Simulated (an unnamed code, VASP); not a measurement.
**Two plane-wave programs on Ga3CuAg5Sn2Au**

```
Cu Ga Ag Sn Au
1.0
    -4.22676   -4.25292    0.05459
    -0.03863    4.23619    4.17970
    -4.18335    4.25411   -4.17136
Cu Ga Ag Sn Au
1 3 5 2 1
Direct
  0.33543 0.16135 0.67824
  0.50410 0.01969 0.98931
  0.00620 0.01782 0.00477
  0.17821 0.85835 0.37026
  0.65763 0.32998 0.33364
  0.49562 0.48778 0.98755
  0.82432 0.65041 0.66038
  0.33188 0.65573 0.66003
  0.64630 0.82131 0.30777
  0.83022 0.14611 0.65063
  0.01971 0.53485 0.02562
  0.17248 0.30923 0.33559
```

Alike in both runs: functional PBE; k mesh 4 × 4 × 3; occupations gaussian, width 0.1 eV; no spin polarisation.

The unnamed code relaxed the structure, and its values are those at the end. VASP's run is a single point on that final structure, the one shown.

|  | VASP | unnamed code |
| --- | --- | --- |
| version | VASP 6.6.1 | unnamed code |
| potentials or method | VASP PAW PBE potentials, release 64 (Cu, Ga_d, Ag, Sn_d, Au) | scalar-relativistic, plane waves, PAW |
| plane-wave cutoff (eV) | 520 | 420 |
| valence electrons in the cell | 144 | 200 |

|  | VASP | unnamed code | unnamed code less VASP |
| --- | --- | --- | --- |
| gap on the k mesh at the Fermi level (eV) | none | none | - |
| pressure (GPa) | 0.0 | 0.0 | -0.03 |
| rms of the force components (eV/Å) | 0.009 | 0.009 | -0.0003 |

A gap of «none» marks a metal or a gap that the smearing closes. With one functional, cell and mesh, what is left measures potentials, basis and numerics. VASP's potentials hold 144 valence electrons a cell and the unnamed code's 200, so a difference there can come from the potentials and not from the codes.

Spin-orbit coupling is off throughout.

Time and hardware:

- unnamed code: 246 s of wall time on 4 threads of an Arm Neoverse V1, started by `dft run input.yaml --threads 4 --pin off --max-ram 9216MiB --backend cpu --events-out ev --progress --plain --runs-dir out`.

Each run was timed once on a shared host, so it is rough. The unnamed code's time covers its whole relaxation, of 7 steps. The unnamed code was a development build. These times show the scale of the cost.
